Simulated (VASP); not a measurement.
# GaAs (F-43m) in VASP: further runs

Runs on GaAs. Level: PBE. Tasks: single point.

Everything below comes from runs of VASP 6.6.1. Logs are shortened: lines on timing, memory, paths and dates and some standing lists are left out, and cuts for length are marked.

**1. The cell of the first run**

Symmetry: F-43m, No. 216, cubic system. The conventional cell has a = 5.653 Å, b = 5.653 Å, c = 5.653 Å, α = 90.00°, β = 90.00°, γ = 90.00°. Ga (site symmetry -43m) has 4 As at 2.45 Å within 3.2 Å. Within 3.2 Å of As (site symmetry -43m) lie 4 Ga at 2.45 Å.

**2. Single point, PBE**

Input file INCAR:

```
SYSTEM = GaAs
ALGO = Normal ; EDIFF = 1E-6
ENCUT = 500 ; GGA = PE
GGA_COMPAT = .FALSE. ; ISIF = 2
ISMEAR = 0 ; LASPH = .TRUE.
LCHARG = .TRUE. ; LELF = .TRUE.
LREAL = .FALSE. ; LVHAR = .TRUE.
LWAVE = .FALSE. ; NBANDS = 16
NELM = 120 ; PREC = Accurate
SIGMA = 0.1
```

Input file KPOINTS:

```
k-points
0
G
  6 6 6
  0 0 0
```

Input file POSCAR:

```
GaAs
1.0
    0.0000000000      2.8265000000      2.8265000000
    2.8265000000      0.0000000000      2.8265000000
    2.8265000000      2.8265000000      0.0000000000
Ga As
1 1
Direct
    0.0000000000      0.0000000000      0.0000000000
    0.2500000000      0.2500000000      0.2500000000
```

Potentials or basis: VASP PAW PBE potentials, release 64 (Ga_d, As).

Command:

```console
$ cat potpaw_PBE.64/Ga_d/POTCAR potpaw_PBE.64/As/POTCAR > POTCAR
$ mpirun -np 1 vasp_std > vasp.out
```

OUTCAR:

```text
SYSTEM = GaAs
   EDIFF = 1E-6
   ENCUT = 500
   GGA = PE
   ISIF = 2
   ISMEAR = 0
   LASPH = .TRUE.
   LREAL = .FALSE.
   NELM = 120
   PREC = Accurate

 ion  position               nearest neighbor table
   1  0.000  0.000  0.000-   2 2.45   2 2.45   2 2.45   2 2.45
   2  0.250  0.250  0.250-   1 2.45   1 2.45   1 2.45   1 2.45

  LATTYP: Found a face centered cubic cell.
 ALAT       =     5.6530000000

  Lattice vectors:

 A1 = (   0.0000000000,   2.8265000000,   2.8265000000)
 A2 = (   2.8265000000,   0.0000000000,   2.8265000000)
 A3 = (   2.8265000000,   2.8265000000,   0.0000000000)

Analysis of symmetry for initial positions (statically):
=====================================================================
 Subroutine PRICEL returns:
 Original cell was already a primitive cell.

 Routine SETGRP: Setting up the symmetry group for a
 face centered cubic supercell.

 Subroutine GETGRP returns: Found 24 space group operations
 (whereof 24 operations were pure point group operations)
 out of a pool of 48 trial point group operations.

The static configuration has the point symmetry T_d .

Analysis of symmetry for dynamics (positions and initial velocities):
=====================================================================
 Subroutine PRICEL returns:
 Original cell was already a primitive cell.

 Routine SETGRP: Setting up the symmetry group for a
 face centered cubic supercell.

 Subroutine GETGRP returns: Found 24 space group operations
 (whereof 24 operations were pure point group operations)
 out of a pool of 48 trial point group operations.

The dynamic configuration has the point symmetry T_d .

 Subroutine INISYM returns: Found 24 space group operations
 (whereof 24 operations are pure point group operations),
 and found     1 'primitive' translations

----------------------------------------------------------------------------------------

                                     Primitive cell

  volume of cell :      45.1624

  direct lattice vectors                    reciprocal lattice vectors
     0.000000000  2.826500000  2.826500000    -0.176897223  0.176897223  0.176897223
     2.826500000  0.000000000  2.826500000     0.176897223 -0.176897223  0.176897223
     2.826500000  2.826500000  0.000000000     0.176897223  0.176897223 -0.176897223

  length of vectors
     3.997274634  3.997274634  3.997274634     0.306394977  0.306394977  0.306394977

  position of ions in fractional coordinates (direct lattice)
     0.000000000  0.000000000  0.000000000
     0.250000000  0.250000000  0.250000000

  ion indices of the primitive-cell ions
   primitive index   ion index
                 1           1
                 2           2

----------------------------------------------------------------------------------------

 KPOINTS: k-points

Automatic generation of k-mesh.
 Grid dimensions read from file:
 generate k-points for:    6    6    6

 Generating k-lattice:

  Cartesian coordinates                     Fractional coordinates (reciprocal lattice)
    -0.029482870  0.029482870  0.029482870     0.166666667  0.000000000  0.000000000
     0.029482870 -0.029482870  0.029482870     0.000000000  0.166666667  0.000000000
     0.029482870  0.029482870 -0.029482870     0.000000000  0.000000000  0.166666667

  Length of vectors
     0.051065830  0.051065830  0.051065830

  Shift w.r.t. Gamma in fractional coordinates (k-lattice)
     0.000000000  0.000000000  0.000000000

 Subroutine IBZKPT returns following result:
 ===========================================

 Found     16 irreducible k-points:

 Following reciprocal coordinates:
            Coordinates               Weight
  0.000000  0.000000  0.000000      1.000000
  0.166667  0.000000  0.000000      8.000000
  0.333333  0.000000  0.000000      8.000000
  0.500000  0.000000  0.000000      4.000000
  0.166667  0.166667  0.000000      6.000000
  0.333333  0.166667  0.000000     24.000000
[... 8 lines left out ...]
 -0.333333  0.333333  0.166667     24.000000
 -0.333333  0.500000  0.166667     12.000000
   k-points           NKPTS =     16   k-points in BZ     NKDIM =     16   number of bands    NBANDS=     16
   number of dos      NEDOS =    301   number of ions     NIONS =      2
   total plane-waves  NPLWV =  27000
   dimension x,y,z NGX =    30 NGY =   30 NGZ =   30
   dimension x,y,z NGXF=    60 NGYF=   60 NGZF=   60
   ions per type =               1   1
   NGX,Y,Z   is equivalent  to a cutoff of  12.48, 12.48, 12.48 a.u.
   NGXF,Y,Z  is equivalent  to a cutoff of  24.95, 24.95, 24.95 a.u.
 SYSTEM =  GaAs
   PREC   = accura    normal or accurate (medium, high low for compatibility)
   ISTART =      0    job   : 0-new  1-cont  2-samecut
   ICHARG =      2    charge: 1-file 2-atom 10-const
   ISPIN  =      1    spin polarized calculation?
   LNONCOLLINEAR =      F non collinear calculations
   LSORBIT =      F    spin-orbit coupling
   LASPH  =      T    aspherical Exc in radial PAW
   ENCUT  =  500.0 eV  36.75 Ry    6.06 a.u.   7.29  7.29  7.29*2*pi/ulx,y,z
   NELM   =    120;   NELMIN=  2; NELMDL= -5     # of ELM steps
   EDIFF  = 0.1E-05   stopping-criterion for ELM
   LREAL  =      F    real-space projection
   EDIFFG = 0.1E-04   stopping-criterion for IOM
   NSW    =      0    number of steps for IOM
   IBRION =     -1    ionic relax: 0-MD 1-quasi-New 2-CG
   NFREE  =      0    steps in history (QN), initial steepest desc. (CG)
   ISIF   =      2    stress and relaxation
   ISYM   =      2    0-nonsym 1-usesym 2-fastsym
   POTIM  = 0.5000    time-step for ionic-motion
   TEBEG  =    0.0;   TEEND  =   0.0 temperature during run
   PSTRESS=    0.0 pullay stress
   NELECT =      18.0000    total number of electrons
   NUPDOWN=      -1.0000    fix difference up-down
   EMIN   =  10.00;   EMAX   =-10.00  energy-range for DOS
   EFERMI =   0.00;   METHOD = LEGACY
   ISMEAR =     0;   SIGMA  =   0.10  broadening in eV -4-tet -1-fermi 0-gaus
   EFERMI_NEDOS =   21; number of points for ismear=-14 and -15
   IALGO  =     38    algorithm
   IMIX   =      4    mixing-type and parameters
     AMIX     =   0.40;   BMIX     =  1.00
     AMIX_MAG =   1.60;   BMIX_MAG =  1.00
  volume/ion in A,a.u.               =      22.58       152.39
  Fermi-wavevector in a.u.,A,eV,Ry     =   1.204777  2.276698 19.748689  1.451488
  Thomas-Fermi vector in A             =   2.340492
   LORBIT       =      0    0 simple, 1 ext, 2 COOP (PROOUT), +10 PAW based schemes
   GGA     = PE    functional components
   LHFCALC =     F    Hartree Fock is set to
   AEXX    =    0.0000 exact exchange contribution
   IVDW    =     0    specifies the selected vdW correction
   LEPSILON=     F    determine dielectric tensor
   LRPA    =     F    only Hartree local field effects (RPA)
 non-spin polarized calculation
 Gauss-broadening in eV      SIGMA  =   0.10
  energy-cutoff  :      500.00
  volume of cell :       45.16
 maximum number of plane-waves:      1167
 NGX is ok and might be reduce to    30

 number of electron      17.9999995 magnetization

 Free energy of the ion-electron system (eV)
  ---------------------------------------------------
  ext. energy  EPLUGINS =         0.00000000
  ---------------------------------------------------
  free energy    TOTEN  =        -8.22654626 eV

  energy without entropy =       -8.22654524  energy(sigma->0) =       -8.22654575

 E-fermi :   4.2142     XC(G=0):  -9.5852

 val. band max:        3.9439614035   @ k =   0.0000   0.0000   0.0000
 cond. band min:       4.4646904156   @ k =   0.0000   0.0000   0.0000
 fundamental gap:      0.5207290121
 Fermi energy:         4.2142254438

 k-point     1 :       0.0000    0.0000    0.0000
  band No.  band energies     occupation
      1     -10.8756      2.00000
      2     -10.8756      2.00000
      3     -10.8756      2.00000
      4     -10.7966      2.00000
      5     -10.7966      2.00000
      6      -8.7848      2.00000
[... 8 lines left out ...]
     15      14.0623      0.00000
     16      14.0623      0.00000

 k-point     2 :       0.1667    0.0000    0.0000
  band No.  band energies     occupation
      1     -10.8980      2.00000
      2     -10.8697      2.00000
      3     -10.8697      2.00000
      4     -10.7968      2.00000
      5     -10.7968      2.00000
      6      -8.4642      2.00000
[... 8 lines left out ...]
     15      12.9829      0.00000
     16      12.9829      0.00000

 k-point     3 :       0.3333    0.0000    0.0000
  band No.  band energies     occupation
      1     -10.9371      2.00000
      2     -10.8598      2.00000
      3     -10.8598      2.00000
      4     -10.7950      2.00000
      5     -10.7950      2.00000
      6      -7.6360      2.00000
[... 8 lines left out ...]
     15      13.6054      0.00000
     16      13.6054      0.00000

 k-point     4 :       0.5000    0.0000    0.0000
  band No.  band energies     occupation
      1     -10.9547      2.00000
      2     -10.8562      2.00000
      3     -10.8562      2.00000
      4     -10.7927      2.00000
      5     -10.7927      2.00000
      6      -7.0177      2.00000
[... 8 lines left out ...]
     15      15.8104      0.00000
     16      15.8104      0.00000

 k-point     5 :       0.1667    0.1667    0.0000
  band No.  band energies     occupation
      1     -10.9100      2.00000
      2     -10.8637      2.00000
      3     -10.8637      2.00000
      4     -10.8019      2.00000
      5     -10.7934      2.00000
      6      -8.3573      2.00000
[... 8 lines left out ...]
     15      13.5956      0.00000
     16      14.5095      0.00000

 k-point     6 :       0.3333    0.1667    0.0000
  band No.  band energies     occupation
      1     -10.9403      2.00000
      2     -10.8551      2.00000
      3     -10.8527      2.00000
      4     -10.8047      2.00000
      5     -10.7909      2.00000
      6      -7.6859      2.00000
[... 8 lines left out ...]
     15      14.7097      0.00000
     16      14.8601      0.00000

 k-point     7 :       0.5000    0.1667    0.0000
  band No.  band energies     occupation
      1     -10.9591      2.00000
      2     -10.8521      2.00000
      3     -10.8481      2.00000
      4     -10.8003      2.00000
      5     -10.7913      2.00000
      6      -6.8865      2.00000
[... 8 lines left out ...]
     15      15.5074      0.00000
     16      15.8311      0.00000

 k-point     8 :      -0.3333    0.1667    0.0000
  band No.  band energies     occupation
      1     -10.9524      2.00000
      2     -10.8534      2.00000
      3     -10.8520      2.00000
      4     -10.7969      2.00000
      5     -10.7954      2.00000
      6      -7.1131      2.00000
[... 8 lines left out ...]
     15      13.9606      0.00000
     16      15.7077      0.00000

 k-point     9 :      -0.1667    0.1667    0.0000
  band No.  band energies     occupation
      1     -10.9247      2.00000
      2     -10.8628      2.00000
      3     -10.8595      2.00000
      4     -10.7995      2.00000
      5     -10.7946      2.00000
      6      -7.9669      2.00000
[... 8 lines left out ...]
     15      13.8203      0.00000
     16      14.5715      0.00000

 k-point    10 :       0.3333    0.3333    0.0000
  band No.  band energies     occupation
      1     -10.9639      2.00000
      2     -10.8392      2.00000
      3     -10.8392      2.00000
      4     -10.8150      2.00000
      5     -10.7870      2.00000
      6      -7.2243      2.00000
[... 8 lines left out ...]
     15      15.8235      0.00000
     16      17.0262      0.00000

 k-point    11 :       0.5000    0.3333    0.0000
  band No.  band energies     occupation
      1     -10.9757      2.00000
      2     -10.8372      2.00000
      3     -10.8330      2.00000
      4     -10.8143      2.00000
      5     -10.7871      2.00000
      6      -6.5317      2.00000
[... 8 lines left out ...]
     15      16.2180      0.00000
     16      16.8234      0.00000

 k-point    12 :      -0.3333    0.3333    0.0000
  band No.  band energies     occupation
      1     -10.9684      2.00000
      2     -10.8455      2.00000
      3     -10.8383      2.00000
      4     -10.8048      2.00000
      5     -10.7933      2.00000
      6      -6.4674      2.00000
[... 8 lines left out ...]
     15      13.6009      0.00000
     16      18.2145      0.00000

 k-point    13 :       0.5000    0.5000    0.0000
  band No.  band energies     occupation
      1     -10.9863      2.00000
      2     -10.8265      2.00000
      3     -10.8265      2.00000
      4     -10.8222      2.00000
      5     -10.7838      2.00000
      6      -6.2759      2.00000
[... 8 lines left out ...]
     15      17.2710      0.00000
     16      17.2942      0.00000

 k-point    14 :       0.5000    0.3333    0.1667
  band No.  band energies     occupation
      1     -10.9606      2.00000
      2     -10.8485      2.00000
      3     -10.8417      2.00000
      4     -10.8070      2.00000
      5     -10.7906      2.00000
      6      -6.9723      2.00000
[... 8 lines left out ...]
     15      15.0643      0.00000
     16      17.0637      0.00000

 k-point    15 :      -0.3333    0.3333    0.1667
  band No.  band energies     occupation
      1     -10.9681      2.00000
      2     -10.8479      2.00000
      3     -10.8367      2.00000
      4     -10.8045      2.00000
      5     -10.7930      2.00000
      6      -6.4663      2.00000
[... 8 lines left out ...]
     15      16.1143      0.00000
     16      16.6641      0.00000

 k-point    16 :      -0.3333    0.5000    0.1667
  band No.  band energies     occupation
      1     -10.9770      2.00000
      2     -10.8398      2.00000
      3     -10.8306      2.00000
      4     -10.8115      2.00000
      5     -10.7895      2.00000
      6      -6.2326      2.00000
[... 8 lines left out ...]
     15      16.1539      0.00000
     16      17.2785      0.00000

------------------------ aborting loop because EDIFF is reached ----------------------------------------

  FORCE on cell =-STRESS in cart. coord.  units (eV):
  Direction    XX          YY          ZZ          XY          YZ          ZX
  --------------------------------------------------------------------------------------
  -------------------------------------------------------------------------------------
  Total        0.9740371      0.9740371      0.9740371      0.0000000      0.0000000     -0.0000000
  in kB       34.5548600     34.5548600     34.5548600      0.0000000      0.0000000     -0.0000000
  external PRESSURE =      34.5548600 kB  Pullay stress =       0.0000000 kB

 VOLUME and BASIS-vectors are now :
 -----------------------------------------------------------------------------
  energy-cutoff  :      500.00
  volume of cell :       45.16
      direct lattice vectors                 reciprocal lattice vectors
     0.000000000  2.826500000  2.826500000    -0.176897223  0.176897223  0.176897223
     2.826500000  0.000000000  2.826500000     0.176897223 -0.176897223  0.176897223
     2.826500000  2.826500000  0.000000000     0.176897223  0.176897223 -0.176897223

 POSITION                                       TOTAL-FORCE (eV/Angst)
 -----------------------------------------------------------------------------------
      0.00000      0.00000      0.00000        -0.000000      0.000000      0.000000
      1.41325      1.41325      1.41325         0.000000     -0.000000     -0.000000
 -----------------------------------------------------------------------------------
    total drift:                               -0.000000     -0.000000     -0.000000

  FREE ENERGIE OF THE ION-ELECTRON SYSTEM (eV)
  ---------------------------------------------------
  free  energy   TOTEN  =        -8.2265462591 eV

  energy  without entropy=       -8.2265452394  energy(sigma->0) =       -8.22654575
```

Run time: 12 s. Hardware: 1 thread of Intel Xeon 8481C, shared host; peak memory 0.16 GiB.

Results:

| Quantity | Value |
| --- | --- |
| Free energy | -8.2265 eV |
| Pressure | 3.5 GPa |
| Band gap on the k mesh | 0.52 eV |

Caveat: the cell stands under pressure; semilocal functionals underestimate gaps, and a narrow one can read as zero.

**3. Single point, PBE**

This run uses another cell than the first one, of 23.71 Å³/atom.

Input file INCAR:

```
PREC = Accurate ; ENCUT = 500
EDIFF = 1E-6 ; ISMEAR = 0
SIGMA = 0.01 ; LREAL = F
LASPH = T ; NELM = 120
ALGO = Normal ; ISIF = 2
LWAVE = F ; LCHARG = F
GGA = PE ; NBANDS = 16
GGA_COMPAT = F
```

Input file KPOINTS:

```
Automatic mesh
0
Gamma
  10 10 10
```

Input file POSCAR:

```
GaAs
1.0
    0.0000000000      2.8726958254      2.8726958254
    2.8726958254      0.0000000000      2.8726958254
    2.8726958254      2.8726958254      0.0000000000
Ga As
1 1
Direct
    0.0000000000      0.0000000000      0.0000000000
    0.2500000000      0.2500000000      0.2500000000
```

Potentials or basis: VASP PAW PBE potentials, release 64 (Ga_d, As).

Command:

```console
$ cat potpaw_PBE.64/Ga_d/POTCAR potpaw_PBE.64/As/POTCAR > POTCAR
$ mpirun -np 1 vasp_std > vasp.out
```

OUTCAR:

```text
PREC = Accurate
   ENCUT = 500
   EDIFF = 1E-6
   ISMEAR = 0
   LREAL = F
   LASPH = T
   NELM = 120
   ISIF = 2
   GGA = PE

 ion  position               nearest neighbor table
   1  0.000  0.000  0.000-   2 2.49   2 2.49   2 2.49   2 2.49
   2  0.250  0.250  0.250-   1 2.49   1 2.49   1 2.49   1 2.49

  LATTYP: Found a face centered cubic cell.
 ALAT       =     5.7453916508

  Lattice vectors:

 A1 = (   0.0000000000,   2.8726958254,   2.8726958254)
[... 643 lines left out ...]
------------------------ aborting loop because EDIFF is reached ----------------------------------------

  FORCE on cell =-STRESS in cart. coord.  units (eV):
  Direction    XX          YY          ZZ          XY          YZ          ZX
  --------------------------------------------------------------------------------------
  -------------------------------------------------------------------------------------
  Total        0.0408875      0.0408875      0.0408875      0.0000000      0.0000000      0.0000000
  in kB        1.3816644      1.3816644      1.3816644      0.0000000      0.0000000      0.0000000
  external PRESSURE =       1.3816644 kB  Pullay stress =       0.0000000 kB

 VOLUME and BASIS-vectors are now :
 -----------------------------------------------------------------------------
  energy-cutoff  :      500.00
  volume of cell :       47.41
      direct lattice vectors                 reciprocal lattice vectors
     0.000000000  2.872695825  2.872695825    -0.174052538  0.174052538  0.174052538
     2.872695825  0.000000000  2.872695825     0.174052538 -0.174052538  0.174052538
     2.872695825  2.872695825  0.000000000     0.174052538  0.174052538 -0.174052538

 POSITION                                       TOTAL-FORCE (eV/Angst)
 -----------------------------------------------------------------------------------
      0.00000      0.00000      0.00000        -0.000000     -0.000000     -0.000000
      1.43635      1.43635      1.43635         0.000000      0.000000      0.000000
 -----------------------------------------------------------------------------------
    total drift:                                0.000000      0.000000      0.000000

  FREE ENERGIE OF THE ION-ELECTRON SYSTEM (eV)
  ---------------------------------------------------
  free  energy   TOTEN  =        -8.2751340620 eV

  energy  without entropy=       -8.2751340620  energy(sigma->0) =       -8.27513406
```

It took 22 s on 1 thread of Intel Xeon (Emerald Rapids), shared host; peak memory 0.19 GiB.

Results:

```
Free energy            : -8.2751 eV
Pressure               : 0.1 GPa
Band gap on the k mesh : 0.16 eV
```

Caveat: semilocal functionals underestimate gaps, and a narrow one can read as zero.
